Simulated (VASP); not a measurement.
# CdF2 in VASP: settings compared, part 2 of 2

VASP 6.6.1. Earlier steps stand in the parts before.

**3. Relaxation of cell and atoms, PBEsol**

This run uses another cell than the first one.

File INCAR:

```
PREC = Accurate
ENCUT = 700
EDIFF = 1E-7
ISMEAR = -1
SIGMA = 0.02
LREAL = F
LASPH = T
NELM = 120
ALGO = Normal
ISIF = 3
LWAVE = F
LCHARG = F
LDIPOL = T
IDIPOL = 3
DIPOL = 0.5 0.5 0.319
GGA = PS
IBRION = 2
NSW = 80
EDIFFG = -0.005
GGA_COMPAT = F
NELMIN = 4
NELMDL = -8
LATTICE_CONSTRAINTS = .TRUE. .TRUE. .FALSE.
```

File KPOINTS:

```
regular mesh
0
Gamma
  12 12 1
```

File POSCAR:

```
CdF2
1.0
    3.5525346341      0.0000000000      0.0000000000
   -1.7762673170      3.0765852409      0.0000000000
    0.0000000000      0.0000000000     28.2548392816
Cd F
1 2
Direct
    0.0000000000      0.0000000000      0.3185295061
    0.3333333333      0.6666666667      0.3537353784
    0.6666666667      0.3333333333      0.2833236337
```

Potentials or basis: VASP PAW PBE potentials, release 64 (Cd, F).

The run is started by

```console
cat potpaw_PBE.64/Cd/POTCAR potpaw_PBE.64/F/POTCAR > POTCAR
mpirun -np 1 vasp_std > vasp.out
```

OUTCAR:

```text
PREC = Accurate
   ENCUT = 700
   EDIFF = 1E-7
   ISMEAR = -1
   LREAL = F
   LASPH = T
   NELM = 120
   ISIF = 3
   GGA = PS
   IBRION = 2
   NSW = 80
   EDIFFG = -0.005
   NELMIN = 4
   NELMDL = -8

 ion  position               nearest neighbor table
   1  0.000  0.000  0.319-   2 2.28   2 2.28   2 2.28   3 2.28   3 2.28   3 2.28
   2  0.333  0.667  0.354-   1 2.28   1 2.28   1 2.28
   3  0.667  0.333  0.283-   1 2.28   1 2.28   1 2.28

  LATTYP: Found a hexagonal cell.
 ALAT       =     3.5525346341
 C/A-ratio  =     7.9534310547

  Lattice vectors:

 A1 = (   3.5525346341,   0.0000000000,   0.0000000000)
 A2 = (  -1.7762673170,   3.0765852409,   0.0000000000)
 A3 = (   0.0000000000,   0.0000000000,  28.2548392816)

Analysis of symmetry for initial positions (statically):
=====================================================================
 Subroutine PRICEL returns:
 Original cell was already a primitive cell.

 Routine SETGRP: Setting up the symmetry group for a
 hexagonal supercell.

 Subroutine GETGRP returns: Found 12 space group operations
 (whereof  6 operations were pure point group operations)
 out of a pool of 24 trial point group operations.

The static configuration has the point symmetry C_3v.
 The point group associated with its full space group is D_3d.

Analysis of symmetry for dynamics (positions and initial velocities):
=====================================================================
 Subroutine PRICEL returns:
 Original cell was already a primitive cell.

 Routine SETGRP: Setting up the symmetry group for a
 hexagonal supercell.

 Subroutine GETGRP returns: Found 12 space group operations
 (whereof  6 operations were pure point group operations)
 out of a pool of 24 trial point group operations.

The dynamic configuration has the point symmetry C_3v.
 The point group associated with its full space group is D_3d.

[... 146 lines left out ...]

  FORCE on cell =-STRESS in cart. coord.  units (eV):
  Direction    XX          YY          ZZ          XY          YZ          ZX
  --------------------------------------------------------------------------------------
  -------------------------------------------------------------------------------------
  Total       -1.1156780     -1.1156780     -0.5275198     -0.0000000      0.0000000     -0.0000000
  in kB       -5.7882776     -5.7882776     -2.7368390     -0.0000000      0.0000000     -0.0000000
  external PRESSURE =      -4.7711314 kB  Pullay stress =       0.0000000 kB
[... 92 lines left out ...]
  FREE ENERGIE OF THE ION-ELECTRON SYSTEM (eV)
  ---------------------------------------------------
  free  energy   TOTEN  =       -11.2885186229 eV

  energy  without entropy=      -11.2885186228  energy(sigma->0) =      -11.28851862

[... ionic steps 4 to 7 ...]

--------------------------------------- Ionic step        8  -------------------------------------------

 number of electron      25.9999997 magnetization

------------------------ aborting loop because EDIFF is reached ----------------------------------------
[... 63 lines left out ...]
  FREE ENERGIE OF THE ION-ELECTRON SYSTEM (eV)
  ---------------------------------------------------
  free  energy   TOTEN  =       -11.2886946482 eV

  energy  without entropy=      -11.2886946482  energy(sigma->0) =      -11.28869465

 dipolmoment           0.000000      0.000000     -0.000000 electrons x Angstroem

--------------------------------------- Ionic step       10  -------------------------------------------

 number of electron      25.9999997 magnetization

 dipolmoment           0.000000      0.000000      0.000000 electrons x Angstroem

 Free energy of the ion-electron system (eV)
  ---------------------------------------------------
  ext. energy  EPLUGINS =         0.00000000
  ---------------------------------------------------
  free energy    TOTEN  =       -11.28871734 eV

  energy without entropy =      -11.28871734  energy(sigma->0) =      -11.28871734

 E-fermi :  -7.3594     XC(G=0):  -1.7526

 val. band max:       -7.8086794921   @ k =   0.0000   0.0000   0.0000
 cond. band min:      -3.9832804542   @ k =   0.0000   0.0000   0.0000
 fundamental gap:      3.8253990379
 Fermi energy:        -7.3594354161

 k-point     1 :       0.0000    0.0000    0.0000
  band No.  band energies     occupation
      1     -28.0966      2.00000
      2     -27.5862      2.00000
      3     -13.3848      2.00000
      4     -13.3848      2.00000
      5     -12.9220      2.00000
      6     -12.2507      2.00000
[... 359 lines left out ...]
      6     -12.3345      2.00000
[... 9 lines left out ...]
     16       3.2799      0.00000
     17       3.2799      0.00000

------------------------ aborting loop because EDIFF is reached ----------------------------------------

 vacuum level on the upper side and lower side of the slab       (xc-potential included)        -0.010        -0.010

  FORCE on cell =-STRESS in cart. coord.  units (eV):
  Direction    XX          YY          ZZ          XY          YZ          ZX
  --------------------------------------------------------------------------------------
  -------------------------------------------------------------------------------------
  Total        0.0004930      0.0004930     -0.1087330      0.0000000      0.0000000     -0.0000000
  in kB        0.0026362      0.0026362     -0.5814707      0.0000000      0.0000000     -0.0000000
  external PRESSURE =      -0.1920661 kB  Pullay stress =       0.0000000 kB
[... 18 lines left out ...]
  FREE ENERGIE OF THE ION-ELECTRON SYSTEM (eV)
  ---------------------------------------------------
  free  energy   TOTEN  =       -11.2887173391 eV

  energy  without entropy=      -11.2887173391  energy(sigma->0) =      -11.28871734

 reached required accuracy - stopping structural energy minimisation

 vacuum level on the upper side and lower side of the slab         0.945         0.945
```

OSZICAR:

```text
N       E                     dE             d eps       ncg     rms          rms(c)
DAV:   1     0.285628959370E+03    0.28563E+03   -0.11193E+04   654   0.142E+03
DAV:   2     0.265810520453E+02   -0.25905E+03   -0.25231E+03   929   0.299E+02
DAV:   3    -0.122085755113E+02   -0.38790E+02   -0.38241E+02   690   0.137E+02
[... 132 lines left out ...]
DAV:   3    -0.112887232888E+02    0.19371E-04   -0.41635E-05   719   0.121E-01    0.340E-02
DAV:   4    -0.112887205331E+02    0.27557E-05   -0.44929E-06   766   0.219E-02    0.255E-02
DAV:   5    -0.112887174706E+02    0.30625E-05   -0.21314E-06   725   0.171E-02    0.204E-03
DAV:   6    -0.112887173337E+02    0.13691E-06   -0.58848E-07   829   0.118E-02    0.629E-04
DAV:   7    -0.112887173391E+02   -0.54538E-08   -0.67378E-08   652   0.265E-03
  10 F= -.11288717E+02 E0= -.11288717E+02  d E =-.556060E-05
```

CONTCAR:

```text
CdF2
   1.00000000000000
     3.4991321677160312   -0.0000000000008600    0.0000000000000000
    -1.7495660838095120    3.0303373483896179    0.0000000000000000
     0.0000000000000000    0.0000000000000000   28.2548392815999989
  Cd              F
     1     2
Direct
     0.0000000000000000    0.0000000000000000    0.3185295060999991
     0.3333333332999970    0.6666666667000030    0.3537419112886900
     0.6666666667000030    0.3333333332999970    0.2833171008113134

  0.00000000E+00  0.00000000E+00  0.00000000E+00
  0.00000000E+00  0.00000000E+00  0.00000000E+00
  0.00000000E+00  0.00000000E+00  0.00000000E+00
```

Wall time 16 min (1 thread of Intel Xeon 6975P-C (Granite Rapids), shared host); peak memory 0.7 GiB.

Results:

* Free energy: -11.2887 eV
* Relaxed cell: a = 3.499 Å, b = 3.499 Å, c = 28.255 Å, α = 90.00°, β = 90.00°, γ = 120.00°
* Space group after relaxing (to 0.1 Å): P-3m1 (No. 164)
* Energy gained by relaxing: 5.7 meV/atom
* Ionic steps: 10
* Band gap on the k mesh: 3.83 eV

The path:
| step | energy change (eV) | largest force (eV/Å) | pressure (GPa) | volume (Å³) |
| --- | --- | --- | --- | --- |
| 1 | 0.0000 | 0.2086 | -0.48 | 308.82 |
| 2 | -0.0149 | 0.1097 | 0.16 | 297.83 |
| 3 | -0.0169 | 0.0233 | -0.02 | 300.58 |
| 4 | -0.0169 | 0.0185 | -0.03 | 300.75 |
| 5 | -0.0170 | 0.0150 | -0.03 | 300.61 |
| 6 | -0.0171 | 0.0064 | -0.03 | 300.22 |
| 7 | -0.0171 | 0.0117 | -0.03 | 299.43 |
| 8 | -0.0171 | 0.0044 | -0.03 | 299.74 |
| 9 | -0.0171 | 0.0091 | 0.00 | 299.31 |
| 10 | -0.0171 | 0.0001 | -0.02 | 299.60 |

Final structure:
```
Cd F
1.0
     3.49913    0.00000    0.00000
    -1.74957    3.03034    0.00000
     0.00000    0.00000   28.25484
Cd F
1 2
Cartesian
  0.0000 0.0000 9.0000
  0.0000 2.0202 9.9949
  1.7496 1.0101 8.0051
```

Levels at points of the mesh, in eV from the valence-band top:
```tsv
k point	band 11	band 12	band 13	band 14	band 15	band 16
(0.00, 0.00, 0.00)	-0.96	0.00	0.00	3.83	7.28	8.67
(0.50, 0.00, 0.00)	-1.19	-0.37	-0.04	7.49	9.26	10.59
```

Caveat: the relaxation moved the vacuum too, so the length across it says nothing of the material; the PAW data sets were made with another functional, which shifts forces and pressure a little.

**4. Relaxation of cell and atoms, LDA**

This run uses another cell than the first one.

INCAR: that of step 3 with these lines changed.

```diff
@@ -15,3 +15,3 @@
 DIPOL = 0.5 0.5 0.319
-GGA = PS
+GGA = CA
 IBRION = 2
```

File KPOINTS:

```
Automatic mesh
0
Gamma
  12 12 1
```

POSCAR is that of step 3.

Potentials or basis: VASP PAW LDA potentials, release 64 (Cd, F).

The run is started by

```console
cat potpaw_LDA.64/Cd/POTCAR potpaw_LDA.64/F/POTCAR > POTCAR
mpirun -np 1 vasp_std > vasp.out
```

Run time: 11 min. Hardware: 1 thread of Intel Xeon 6975P-C (Granite Rapids), shared host; peak memory 0.56 GiB.

It converged, with:

| Property | Result |
| --- | --- |
| Free energy | -12.2315 eV |
| Relaxed cell | a = 3.453 Å, b = 3.453 Å, c = 28.255 Å, α = 90.00°, β = 90.00°, γ = 120.00° |
| Space group after relaxing (to 0.1 Å) | P-3m1 (No. 164) |
| Energy gained by relaxing | 26.5 meV/atom |
| Ionic steps | 9 |
| Largest force after relaxing | 0.005 eV/Å |
| Band gap on the k mesh | 3.78 eV |

Forces in eV/Å, atoms in the order of the input:
```
Cd   0.000  0.000  0.000
F    0.000  0.000  0.005
F    0.000  0.000 -0.005
```

Step by step:
```
step  energy change (eV)  largest force (eV/Å)  pressure (GPa)  volume (Å³)
   1              0.0000                0.5016           -1.03       308.82
   2             -0.0652                0.2575            0.49       285.36
   3             -0.0794                0.0069           -0.02       291.91
   4             -0.0794                0.0049           -0.04       292.24
   5             -0.0794                0.0055           -0.04       292.19
   6             -0.0794                0.0072           -0.04       292.06
   7             -0.0794                0.0059           -0.04       292.02
   8             -0.0794                0.0023           -0.03       291.92
   9             -0.0794                0.0050           -0.02       291.70
```

Final structure:
```yaml
crystal:
  lattice:
    - [3.45269, 0.00000, 0.00000]
    - [-1.72635, 2.99012, 0.00000]
    - [0.00000, 0.00000, 28.25484]
  atoms:
    - { symbol: Cd, position: [0.00000, 0.00000, 0.31853] }
    - { symbol: F, position: [0.33333, 0.66667, 0.35316] }
    - { symbol: F, position: [0.66667, 0.33333, 0.28390] }
```

Levels at points of the mesh, in eV from the valence-band top:
```tsv
k point	band 10	band 11	band 12	band 13	band 14	band 15	band 16	band 17
(0.00, 0.00, 0.00)	-1.54	-1.18	0.00	0.00	3.78	7.14	8.85	9.11
(0.50, 0.00, 0.00)	-2.36	-1.39	-0.47	-0.07	7.61	9.22	10.48	11.93
```

Caveat: the relaxation moved the vacuum too, so the length across it says nothing of the material.

**5. Relaxation of cell and atoms, r2SCAN**

This run uses another cell than the first one.

POSCAR is that of step 4.

File INCAR.step1:

```
SYSTEM = CdF2
  ALGO = Normal
  DIPOL = 0.5 0.5 0.319
  EDIFF = 1E-5
  EDIFFG = -0.005
  ENCUT = 770
  GGA = PE
  GGA_COMPAT = .False.
  IBRION = 2
  IDIPOL = 3
  ISIF = 3
  ISMEAR = -1
  LASPH = .True.
  LATTICE_CONSTRAINTS = .TRUE. .TRUE. .FALSE.
  LCHARG = .False.
  LDIPOL = .True.
  LREAL = .False.
  LWAVE = .True.
  NELM = 120
  NELMDL = -8
  NELMIN = 4
  NSW = 100
  PREC = Accurate
  SIGMA = 0.02
```

File INCAR.step2:

```
SYSTEM = CdF2
  ALGO = Normal
  DIPOL = 0.5 0.5 0.319
  EDIFF = 1E-7
  EDIFFG = -0.005
  ENCUT = 770
  GGA_COMPAT = .False.
  IBRION = 2
  IDIPOL = 3
  ISIF = 3
  ISMEAR = -1
  ISTART = 1
  LASPH = .True.
  LATTICE_CONSTRAINTS = .TRUE. .TRUE. .FALSE.
  LCHARG = .False.
  LDIPOL = .True.
  LMIXTAU = .True.
  LREAL = .False.
  LWAVE = .False.
  METAGGA = R2SCAN
  NELM = 120
  NELMIN = 4
  NSW = 80
  PREC = Accurate
  SIGMA = 0.02
```

File KPOINTS:

```
k-points
0
Gamma
  12 12 1
  0 0 0
```

Potentials or basis: VASP PAW PBE potentials, release 64 (Cd, F).

The run is started by

```console
cat potpaw_PBE.64/Cd/POTCAR potpaw_PBE.64/F/POTCAR > POTCAR
cp INCAR.step1 INCAR
mpirun -np 1 vasp_std > vasp.out
cp INCAR.step2 INCAR
mpirun -np 1 vasp_std > vasp.out
```

It took 84 min on 1 thread of Intel Xeon 6975P-C (Granite Rapids), shared host; peak memory 0.85 GiB.

It converged, with:

```yaml
Free_energy: -33.2695 eV
Relaxed_cell: a = 3.518 Å, b = 3.518 Å, c = 28.255 Å, α = 90.00°, β = 90.00°, γ = 120.00°
Space_group_after_relaxing_to_0.1_Å: P-3m1 (No. 164)
Energy_gained_by_relaxing: 4.0 meV/atom
Ionic_steps: 8
Band_gap_on_the_k_mesh: 4.58 eV
```

Forces on the atoms (eV/Å):
```
Cd   0.000  0.000  0.000
F    0.000  0.000 -0.003
F    0.000  0.000  0.003
```

Step by step:
| step | energy change (eV) | largest force (eV/Å) | pressure (GPa) | volume (Å³) |
| --- | --- | --- | --- | --- |
| 1 | 0.0000 | 0.2181 | -0.41 | 308.82 |
| 2 | -0.0100 | 0.0747 | 0.16 | 299.58 |
| 3 | -0.0120 | 0.0137 | -0.01 | 302.19 |
| 4 | -0.0120 | 0.0177 | -0.02 | 302.32 |
| 5 | -0.0120 | 0.0156 | -0.02 | 302.40 |
| 6 | -0.0120 | 0.0094 | -0.02 | 302.63 |
| 7 | -0.0120 | 0.0028 | -0.01 | 303.10 |
| 8 | -0.0120 | 0.0030 | -0.02 | 302.88 |

Final structure:
```
Cd F
1.0
     3.51820    0.00000    0.00000
    -1.75910    3.04685    0.00000
     0.00000    0.00000   28.25484
Cd F
1 2
Cartesian
  0.0000 0.0000 9.0000
  0.0000 2.0312 9.9829
  1.7591 1.0156 8.0171
```

Levels at points of the mesh, in eV from the valence-band top:
```tsv
k point	band 10	band 11	band 12	band 13	band 14	band 15	band 16	band 17
(0.00, 0.00, 0.00)	-1.29	-0.96	0.00	0.00	4.58	8.03	9.17	9.41
(0.50, 0.00, 0.00)	-2.05	-1.15	-0.39	-0.03	8.35	10.20	11.33	12.61
```

Caveat: the relaxation moved the vacuum too, so the length across it says nothing of the material; the PAW data sets were made with another functional, which shifts forces and pressure a little.

**6. Single point, PBE0**

This run uses another cell than the first one.

File POSCAR:

```
CdF2
1.0
    3.5041806300      0.0000000000      0.0000000000
   -1.7520903150      3.0347094450      0.0000000000
    0.0000000000      0.0000000000     28.2548392816
Cd F
1 2
Direct
    0.0000000000      0.0000000000      0.3185295061
    0.3333333333      0.6666666667      0.3531646057
    0.6666666667      0.3333333333      0.2838944065
```

File INCAR.step1:

```
SYSTEM = CdF2
PREC     = Accurate       ! precision mode
ENCUT    = 520            ! plane-wave cutoff, eV
EDIFF    = 1E-5           ! SCF threshold, eV
ISMEAR   = 0              ! smearing method
SIGMA    = 0.01           ! smearing width, eV
LREAL    = .FALSE.        ! projectors in reciprocal space
LASPH    = .TRUE.         ! aspherical terms in the spheres
NELM     = 120            ! most SCF steps
ALGO     = Normal         ! electronic algorithm
ISIF     = 2              ! what is computed and relaxed
LWAVE    = .TRUE.         ! write WAVECAR
LDIPOL   = .TRUE.       
IDIPOL   = 3            
DIPOL    = 0.5 0.5 0.319
GGA      = PE             ! functional
NBANDS   = 24             ! bands
GGA_COMPAT= .FALSE.      
NELMDL   = -8
```

File INCAR.step2:

```
SYSTEM = CdF2
PREC     = Accurate       ! precision mode
ENCUT    = 520            ! plane-wave cutoff, eV
EDIFF    = 1E-6           ! SCF threshold, eV
ISMEAR   = 0              ! smearing method
SIGMA    = 0.01           ! smearing width, eV
LREAL    = .FALSE.        ! projectors in reciprocal space
LASPH    = .TRUE.         ! aspherical terms in the spheres
NELM     = 120            ! most SCF steps
ALGO     = Normal         ! electronic algorithm
ISIF     = 2              ! what is computed and relaxed
LWAVE    = .FALSE.        ! write WAVECAR
LCHARG   = .TRUE.         ! write CHGCAR
LDIPOL   = .TRUE.       
IDIPOL   = 3            
DIPOL    = 0.5 0.5 0.319
GGA      = PE             ! functional
LHFCALC  = .TRUE.         ! exact exchange
AEXX     = 0.25           ! exact-exchange fraction
PRECFOCK = Normal       
LELF     = .TRUE.         ! ELF
LVHAR    = .TRUE.       
LVACPOTAV= .TRUE.       
ISTART   = 1            
NBANDS   = 24             ! bands
GGA_COMPAT= .FALSE.
```

File KPOINTS:

```
Automatic mesh
0
G
  6 6 1
  0 0 0
```

Potentials or basis: VASP PAW PBE potentials, release 64 (Cd_sv_GW, F).

The run is started by

```console
cat potpaw_PBE.64/Cd_sv_GW/POTCAR potpaw_PBE.64/F/POTCAR > POTCAR
cp INCAR.step1 INCAR
mpirun -np 1 vasp_std > vasp.out
cp INCAR.step2 INCAR
mpirun -np 1 vasp_std > vasp.out
```

Wall time 60 min (1 thread of Intel Xeon Platinum 8259CL at 2.50GHz (Skylake/Cascade Lake), shared host); peak memory 0.52 GiB.

Results (log left out):

```yaml
Free_energy: -14.9366 eV
Largest_force: 0.010 eV/Å
Band_gap_on_the_k_mesh: 6.75 eV
Ionisation_potential_of_the_upper_face: 10.58 eV
```

Forces in eV/Å, atoms in the order of the input:
```
Cd   0.000  0.000  0.000
F    0.000  0.000  0.010
F    0.000  0.000 -0.010
```

Levels at points of the mesh, in eV from the valence-band top:
| k point | band 14 | band 15 | band 16 | band 17 | band 18 | band 19 | band 20 | band 21 |
| --- | --- | --- | --- | --- | --- | --- | --- | --- |
| (0.00, 0.00, 0.00) | -1.35 | -1.06 | 0.00 | 0.00 | 6.75 | 9.78 | 10.41 | 10.67 |
| (0.50, 0.00, 0.00) | -2.18 | -1.27 | -0.46 | -0.02 | 10.77 | 12.30 | 13.26 | 14.12 |

Caveat: the PAW data sets were made with another functional, which shifts forces and pressure a little.

**7. The runs side by side**

| task | level | potentials or basis | cell | k mesh | cutoff (eV) | smearing | grid for exact exchange (PRECFOCK) | share of exact exchange | gap on the mesh (eV) | relaxed volume (Å³/atom) |
| --- | --- | --- | --- | --- | --- | --- | --- | --- | --- | --- |
| relaxation of cell and atoms | PBE | VASP PAW PBE potentials, release 64 (Cd, F) | relaxed from a = 2.741, b = 2.741, c = 18.000 Å, angles 90.0, 90.0, 120.0°, 3 atoms, atomic positions A | 12 × 12 × 1 | 700 | fermi-dirac 0.02 eV | - | - | 3.85 | 63.92 |
| relaxation of cell and atoms | PBEsol | VASP PAW PBE potentials, release 64 (Cd, F) | relaxed from a = 3.553, b = 3.553, c = 28.255 Å, angles 90.0, 90.0, 120.0°, 3 atoms, atomic positions B | 12 × 12 × 1 | 700 | fermi-dirac 0.02 eV | - | - | 3.83 | 99.87 |
| relaxation of cell and atoms | LDA | VASP PAW LDA potentials, release 64 (Cd, F) | relaxed from a = 3.553, b = 3.553, c = 28.255 Å, angles 90.0, 90.0, 120.0°, 3 atoms, atomic positions B | 12 × 12 × 1 | 700 | fermi-dirac 0.02 eV | - | - | 3.78 | 97.23 |
| relaxation of cell and atoms | r2SCAN | VASP PAW PBE potentials, release 64 (Cd, F) | relaxed from a = 3.553, b = 3.553, c = 28.255 Å, angles 90.0, 90.0, 120.0°, 3 atoms, atomic positions B | 12 × 12 × 1 | 770 | fermi-dirac 0.02 eV | - | - | 4.58 | 100.96 |
| single point | PBE0 | VASP PAW PBE potentials, release 64 (Cd_sv_GW, F) | a = 3.504, b = 3.504, c = 28.255 Å, angles 90.0, 90.0, 120.0°, 3 atoms, atomic positions C | 6 × 6 × 1 | 520 | gaussian 0.01 eV | Normal | 0.25 | 6.75 | - |

Alike in all rows: no spin polarisation.

Caveats: the relaxation moved the vacuum too, so the length across it says nothing of the material (at least some runs); the PAW data sets were made with another functional, which shifts forces and pressure a little (at least some runs); the volume moved by over 15 % at a fixed basis, so the end points are rough (at least some runs).

Total energies depend on the potentials used, so only differences within one code and one set of settings carry meaning.
